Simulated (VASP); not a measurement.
# Ge3Pd in VASP: notebook, part 2 of 2

VASP 6.6.1. The steps go on from the part before.

### Step 3. Single point, PBE (atoms moved at random)

INCAR reads:

```
SYSTEM = Ge3Pd
  PREC = Accurate
  ENCUT = 520
  EDIFF = 1E-6
  ISMEAR = -1
  SIGMA = 0.05
  LREAL = .FALSE.
  LASPH = .TRUE.
  NELM = 100
  ALGO = Normal
  ISIF = 2
  LWAVE = .FALSE.
  LCHARG = .TRUE.
  GGA = PE
  LELF = .TRUE.
  LVHAR = .TRUE.
  NBANDS = 34
```

KPOINTS reads:

```
Automatic mesh
0
G
  7 7 7
  0 0 0
```

POSCAR reads:

```
Ge3Pd
1.0
    4.1420230000      0.0000000000      0.0000000000
    0.0000000000      4.1420230000      0.0000000000
    0.0000000000      0.0000000000      4.1420230000
Pd Ge
1 3
Direct
    0.0062200000     -0.0041410000     -0.0168690000
    0.5003990000      0.4962790000      0.0000570000
    0.4994620000      0.0056850000      0.4990230000
    0.0096160000      0.4934890000      0.5061080000
```

Potentials or basis: VASP PAW PBE potentials, release 64 (Pd, Ge_d).

Launch:

```console
$ cat potpaw_PBE.64/Pd/POTCAR potpaw_PBE.64/Ge_d/POTCAR > POTCAR
$ mpirun -np 1 vasp_std > vasp.out
```

OUTCAR:

```text
SYSTEM = Ge3Pd
   PREC = Accurate
   ENCUT = 520
   EDIFF = 1E-6
   ISMEAR = -1
   LREAL = .FALSE.
   LASPH = .TRUE.
   NELM = 100
   ISIF = 2
   GGA = PE

 ion  position               nearest neighbor table
   1  0.006  0.996  0.983-   4 2.86   3 2.86   4 2.87   3 2.90   2 2.91   2 2.91   2 2.95   2 2.95
                             3 2.96   4 2.99   3 3.00   4 3.00
   2  0.500  0.496  0.000-   4 2.88   3 2.90   3 2.90   1 2.91   1 2.91   4 2.92   1 2.95   1 2.95

   3  0.499  0.006  0.499-   1 2.86   4 2.86   2 2.90   1 2.90   2 2.90   1 2.96   1 3.00
   4  0.010  0.493  0.506-   1 2.86   3 2.86   1 2.87   2 2.88   2 2.92   1 2.99   1 3.00

  LATTYP: Found a simple cubic cell.
 ALAT       =     4.1420230000

  Lattice vectors:

 A1 = (   4.1420230000,   0.0000000000,   0.0000000000)
 A2 = (   0.0000000000,   4.1420230000,   0.0000000000)
 A3 = (   0.0000000000,   0.0000000000,   4.1420230000)

Analysis of symmetry for initial positions (statically):
=====================================================================
 Subroutine PRICEL returns:
 Original cell was already a primitive cell.

 Routine SETGRP: Setting up the symmetry group for a
 simple cubic supercell.

 Subroutine GETGRP returns: Found  1 space group operations
 (whereof  1 operations were pure point group operations)
 out of a pool of 48 trial point group operations.

The static configuration has the point symmetry C_1 .

Analysis of symmetry for dynamics (positions and initial velocities):
=====================================================================
 Subroutine PRICEL returns:
 Original cell was already a primitive cell.

 Routine SETGRP: Setting up the symmetry group for a
 simple cubic supercell.

 Subroutine GETGRP returns: Found  1 space group operations
 (whereof  1 operations were pure point group operations)
 out of a pool of 48 trial point group operations.

The dynamic configuration has the point symmetry C_1 .

 Subroutine INISYM returns: Found  1 space group operations
 (whereof  1 operations are pure point group operations),
 and found     1 'primitive' translations

----------------------------------------------------------------------------------------

                                     Primitive cell

  volume of cell :      71.0620

  direct lattice vectors                    reciprocal lattice vectors
     4.142023000  0.000000000  0.000000000     0.241427921  0.000000000  0.000000000
     0.000000000  4.142023000  0.000000000     0.000000000  0.241427921  0.000000000
     0.000000000  0.000000000  4.142023000     0.000000000  0.000000000  0.241427921

  length of vectors
     4.142023000  4.142023000  4.142023000     0.241427921  0.241427921  0.241427921

  position of ions in fractional coordinates (direct lattice)
     0.006220000  0.995859000  0.983131000
     0.500399000  0.496279000  0.000057000
     0.499462000  0.005685000  0.499023000
     0.009616000  0.493489000  0.506108000

  ion indices of the primitive-cell ions
   primitive index   ion index
                 1           1
                 2           2
                 3           3
                 4           4

----------------------------------------------------------------------------------------

 KPOINTS: Automatic mesh

Automatic generation of k-mesh.
 Grid dimensions read from file:
 generate k-points for:    7    7    7

 Generating k-lattice:

  Cartesian coordinates                     Fractional coordinates (reciprocal lattice)
     0.034489703  0.000000000  0.000000000     0.142857143  0.000000000  0.000000000
     0.000000000  0.034489703  0.000000000     0.000000000  0.142857143  0.000000000
     0.000000000  0.000000000  0.034489703     0.000000000  0.000000000  0.142857143

  Length of vectors
     0.034489703  0.034489703  0.034489703

  Shift w.r.t. Gamma in fractional coordinates (k-lattice)
     0.000000000  0.000000000  0.000000000

 Subroutine IBZKPT returns following result:
 ===========================================

 Found    172 irreducible k-points:

 Following reciprocal coordinates:
            Coordinates               Weight
  0.000000  0.000000  0.000000      1.000000
  0.142857  0.000000  0.000000      2.000000
  0.000000  0.142857  0.000000      2.000000
  0.000000  0.000000  0.142857      2.000000
  0.285714  0.000000  0.000000      2.000000
  0.000000  0.285714  0.000000      2.000000
[... 16 lines left out ...]
  0.000000 -0.285714  0.142857      2.000000
 -0.142857  0.000000  0.285714      2.000000
 [... further k-points ...]
   k-points           NKPTS =    172   k-points in BZ     NKDIM =    172   number of bands    NBANDS=     34
   number of dos      NEDOS =    301   number of ions     NIONS =      4
   total plane-waves  NPLWV =  32768
   dimension x,y,z NGX =    32 NGY =   32 NGZ =   32
   dimension x,y,z NGXF=    64 NGYF=   64 NGZF=   64
   ions per type =               1   3
   NGX,Y,Z   is equivalent  to a cutoff of  12.84, 12.84, 12.84 a.u.
   NGXF,Y,Z  is equivalent  to a cutoff of  25.69, 25.69, 25.69 a.u.
 SYSTEM =  Ge3Pd
   PREC   = accura    normal or accurate (medium, high low for compatibility)
   ISTART =      0    job   : 0-new  1-cont  2-samecut
   ICHARG =      2    charge: 1-file 2-atom 10-const
   ISPIN  =      1    spin polarized calculation?
   LNONCOLLINEAR =      F non collinear calculations
   LSORBIT =      F    spin-orbit coupling
   LASPH  =      T    aspherical Exc in radial PAW
   ENCUT  =  520.0 eV  38.22 Ry    6.18 a.u.   7.70  7.70  7.70*2*pi/ulx,y,z
   NELM   =    100;   NELMIN=  2; NELMDL= -5     # of ELM steps
   EDIFF  = 0.1E-05   stopping-criterion for ELM
   LREAL  =      F    real-space projection
   EDIFFG = 0.1E-04   stopping-criterion for IOM
   NSW    =      0    number of steps for IOM
   IBRION =     -1    ionic relax: 0-MD 1-quasi-New 2-CG
   NFREE  =      0    steps in history (QN), initial steepest desc. (CG)
   ISIF   =      2    stress and relaxation
   ISYM   =      2    0-nonsym 1-usesym 2-fastsym
   POTIM  = 0.5000    time-step for ionic-motion
   TEBEG  =    0.0;   TEEND  =   0.0 temperature during run
   PSTRESS=    0.0 pullay stress
   NELECT =      52.0000    total number of electrons
   NUPDOWN=      -1.0000    fix difference up-down
   EMIN   =  10.00;   EMAX   =-10.00  energy-range for DOS
   EFERMI =   0.00;   METHOD = LEGACY
   ISMEAR =    -1;   SIGMA  =   0.05  broadening in eV -4-tet -1-fermi 0-gaus
   EFERMI_NEDOS =   21; number of points for ismear=-14 and -15
   IALGO  =     38    algorithm
   IMIX   =      4    mixing-type and parameters
     AMIX     =   0.40;   BMIX     =  1.00
     AMIX_MAG =   1.60;   BMIX_MAG =  1.00
  volume/ion in A,a.u.               =      17.77       119.89
  Fermi-wavevector in a.u.,A,eV,Ry     =   1.475243  2.787804 29.610913  2.176341
  Thomas-Fermi vector in A             =   2.589916
   LORBIT       =      0    0 simple, 1 ext, 2 COOP (PROOUT), +10 PAW based schemes
   GGA     = PE    functional components
   LHFCALC =     F    Hartree Fock is set to
   AEXX    =    0.0000 exact exchange contribution
   IVDW    =     0    specifies the selected vdW correction
   LEPSILON=     F    determine dielectric tensor
   LRPA    =     F    only Hartree local field effects (RPA)
 non-spin polarized calculation
  energy-cutoff  :      520.00
  volume of cell :       71.06
 maximum number of plane-waves:      1935
   NGX = 15   NGY = 15   NGZ = 15

 number of electron      52.0000001 magnetization

 Free energy of the ion-electron system (eV)
  ---------------------------------------------------
  ext. energy  EPLUGINS =         0.00000000
  ---------------------------------------------------
  free energy    TOTEN  =       -18.47428354 eV

  energy without entropy =      -18.45712160  energy(sigma->0) =      -18.46570257

 E-fermi :   7.5526     XC(G=0): -11.7049

 val. band max:        7.5273142749   @ k =   0.1429   0.4286   0.4286
 cond. band min:       7.5643555743   @ k =   0.0000   0.0000   0.4286
 fundamental gap:      0.0370412994
 Fermi energy:         7.5526432026

 k-point     1 :       0.0000    0.0000    0.0000
  band No.  band energies     occupation
      1     -17.2343      2.00000
      2     -17.2327      2.00000
      3     -17.2316      2.00000
      4     -17.2216      2.00000
      5     -17.1711      2.00000
      6     -17.1682      2.00000
[... 877 lines left out ...]
     33      12.5664      0.00000
     34      17.1291      0.00000

 [... further k-points ...]

------------------------ aborting loop because EDIFF is reached ----------------------------------------

  FORCE on cell =-STRESS in cart. coord.  units (eV):
  Direction    XX          YY          ZZ          XY          YZ          ZX
  --------------------------------------------------------------------------------------
  -------------------------------------------------------------------------------------
  Total        0.0627148      0.0736931      0.0749303     -0.0187435     -0.0116046     -0.0035671
  in kB        1.4139784      1.6614984      1.6893934     -0.4225942     -0.2616397     -0.0804248
  external PRESSURE =       1.5882901 kB  Pullay stress =       0.0000000 kB

 VOLUME and BASIS-vectors are now :
 -----------------------------------------------------------------------------
  energy-cutoff  :      520.00
  volume of cell :       71.06
      direct lattice vectors                 reciprocal lattice vectors
     4.142023000  0.000000000  0.000000000     0.241427921  0.000000000  0.000000000
     0.000000000  4.142023000  0.000000000     0.000000000  0.241427921  0.000000000
     0.000000000  0.000000000  4.142023000     0.000000000  0.000000000  0.241427921

 POSITION                                       TOTAL-FORCE (eV/Angst)
 -----------------------------------------------------------------------------------
      0.02576      4.12487      4.07215        -0.036351     -0.048079     -0.011678
      2.07266      2.05560      0.00024         0.071618      0.067737      0.106344
      2.06878      0.02355      2.06696         0.077367     -0.098249     -0.036648
      0.03983      2.04404      2.09631        -0.112634      0.078592     -0.058018
 -----------------------------------------------------------------------------------
    total drift:                                0.000968      0.000989     -0.000502

  FREE ENERGIE OF THE ION-ELECTRON SYSTEM (eV)
  ---------------------------------------------------
  free  energy   TOTEN  =       -18.4742835381 eV

  energy  without entropy=      -18.4571216019  energy(sigma->0) =      -18.46570257
```

OSZICAR:

```text
N       E                     dE             d eps       ncg     rms          rms(c)
DAV:   1     0.443801456472E+03    0.44380E+03   -0.24672E+04 14618   0.415E+03
DAV:   2     0.550360755415E+02   -0.38877E+03   -0.37537E+03 11712   0.787E+02
DAV:   3    -0.151639507916E+02   -0.70200E+02   -0.68936E+02 13052   0.193E+02
DAV:   4    -0.185360711723E+02   -0.33721E+01   -0.33479E+01 13202   0.475E+01
DAV:   5    -0.186164118967E+02   -0.80341E-01   -0.80288E-01 13344   0.791E+00    0.498E+00
DAV:   6    -0.185344612380E+02    0.81951E-01   -0.64604E-01 12502   0.556E+00    0.317E+00
DAV:   7    -0.184876032534E+02    0.46858E-01   -0.15040E-01 13398   0.328E+00    0.186E+00
DAV:   8    -0.184749119789E+02    0.12691E-01   -0.42764E-02 13658   0.144E+00    0.180E-01
DAV:   9    -0.184743437031E+02    0.56828E-03   -0.50850E-03 14714   0.118E+00    0.120E-01
DAV:  10    -0.184742741353E+02    0.69568E-04   -0.10608E-03 12158   0.673E-01    0.252E-02
DAV:  11    -0.184742805282E+02   -0.63929E-05   -0.98117E-05 15220   0.310E-01    0.150E-02
DAV:  12    -0.184742829872E+02   -0.24590E-05   -0.27600E-05 16448   0.110E-01    0.389E-03
DAV:  13    -0.184742835381E+02   -0.55088E-06   -0.48146E-06  9586   0.252E-02
   1 F= -.18474284E+02 E0= -.18465703E+02  d E =-.171619E-01
```

It took 2.2 min on 1 thread of Intel Xeon 6975P-C (Granite Rapids), shared host; peak memory 0.43 GiB.

Results:

```
Free energy            : -18.4743 eV
Pressure               : 0.2 GPa
Largest force          : 0.149 eV/Å
Band gap on the k mesh : zero (bands 26 and 27 overlap by 1.55 eV)
```

Forces on the atoms (eV/Å):
```
Pd  -0.036 -0.048 -0.012
Ge   0.072  0.068  0.106
Ge   0.077 -0.098 -0.037
Ge  -0.113  0.079 -0.058
```

Levels at points of the mesh, in eV from the Fermi level:
```tsv
k point	band 22	band 23	band 24	band 25	band 26	band 27	band 28	band 29	band 30	band 31
(0.00, 0.00, 0.00)	-2.66	-2.65	-2.64	-1.57	-1.57	0.85	2.99	3.00	3.01	5.62
```

Caveat: the cell differs from its parent crystal (atoms moved at random).
